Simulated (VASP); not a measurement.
Write the native input for VASP 6.6.1 that does the following.

```
Task                   : single point
Functional             : PBE
Potentials or basis    : VASP PAW PBE potentials, release 64 (B, N)
Cutoff                 : 520 eV
k mesh                 : 1 × 1 × 1, shifted
Occupations            : fermi-dirac, width 0.01 eV
Spin                   : no spin polarisation
Dipole correction      : no
Further INCAR settings : LREAL = Auto; ALGO = Normal; EDIFF = 1e-06; NBANDS = 85
```

The structure of B17N15 (a cell with a defect) lies in POSCAR:

```
B17N15
1.0
   -3.6241103844      3.6241103844     -3.6241103844
    3.6241103844      3.6241103844      3.6241103844
    3.6241103844     -3.6241103844     -3.6241103844
B N
17 15
Direct
   -0.0013537118      0.0030933310      0.0012234078
   -0.0019565378      0.2503897090      0.7482484822
    0.0022351053      0.5048939430      0.5030062501
    0.0028340928      0.7527920773      0.2506455047
    0.2504514461      0.0004218876      0.7454740004
    0.2344959038      0.2504583761      0.4907370243
    0.2459659194      0.4977008799      0.2485407992
    0.2531099553      0.7486024329      0.0012240757
    0.5005080385     -0.0155162338      0.4907233649
    0.5003840791      0.2503256974      0.2176598882
    0.5004110724      0.5003393666     -0.0045755437
    0.5004299986      0.7480235543      0.7482609924
    0.7477599231     -0.0040911360      0.2485291400
    0.7503817055      0.2503822454     -0.0045261853
    0.7664488596      0.5163844274      0.7567025958
    0.7548980701      0.7521590674      0.5030054740
    0.5004058994      0.2504011354      0.5360775813
   -0.0084968151     -0.0023976345      0.2451269840
   -0.0009554494      0.2503848788     -0.0001690218
    0.0093681168      0.5065313663      0.7540518975
    0.0017923761      0.7517602263      0.5012138483
    0.2520013866      0.0019934705      0.0041400507
    0.2484177175      0.2503807806      0.7528620513
    0.2443000068      0.5032196150      0.4979517557
    0.2476441928      0.7414605191      0.2451275353
    0.5004161710     -0.0015987162      0.7528529690
    0.5003961194      0.4987374050      0.2525756304
    0.5004132953      0.7490123083     -0.0001474671
    0.7532425166     -0.0057728448      0.4979163009
    0.7488255631      0.2503932606      0.2525796389
    0.7524138629      0.5023758709      0.0048289095
    0.7565500221      0.7593198100      0.7540659377
```

One way to write it, as run:

INCAR

```
SYSTEM = B17N15
PREC = Accurate ; ENCUT = 520
EDIFF = 1E-6 ; ISMEAR = -1
SIGMA = 0.01 ; LREAL = Auto
LASPH = .TRUE. ; NELM = 120
ALGO = Normal ; ISIF = 2
LWAVE = .FALSE. ; LCHARG = .FALSE.
GGA = PE ; NBANDS = 85
GGA_COMPAT = .FALSE.
```

KPOINTS

```
Automatic mesh
0
Gamma
  1 1 1
  0.25 0.25 0.25
```

Potentials or basis: VASP PAW PBE potentials, release 64 (B, N).

Run with:

```sh
$ cat potpaw_PBE.64/B/POTCAR potpaw_PBE.64/N/POTCAR > POTCAR
$ mpirun -np 1 vasp_std > vasp.out
```

Results of the run:

| Item | Value |
| --- | --- |
| Pressure | 10.1 GPa |
| Largest force | 0.029 eV/Å |
| Band gap on the k mesh | 1.14 eV |

Caveat: the k points lie up to 1.23 Å⁻¹ apart, too coarse for converged energies, forces and pressures.

Run time: 47 s on 1 thread of Intel(R) Xeon(R) Processor (Emerald Rapids), on a shared host, peak memory 0.32 GiB.
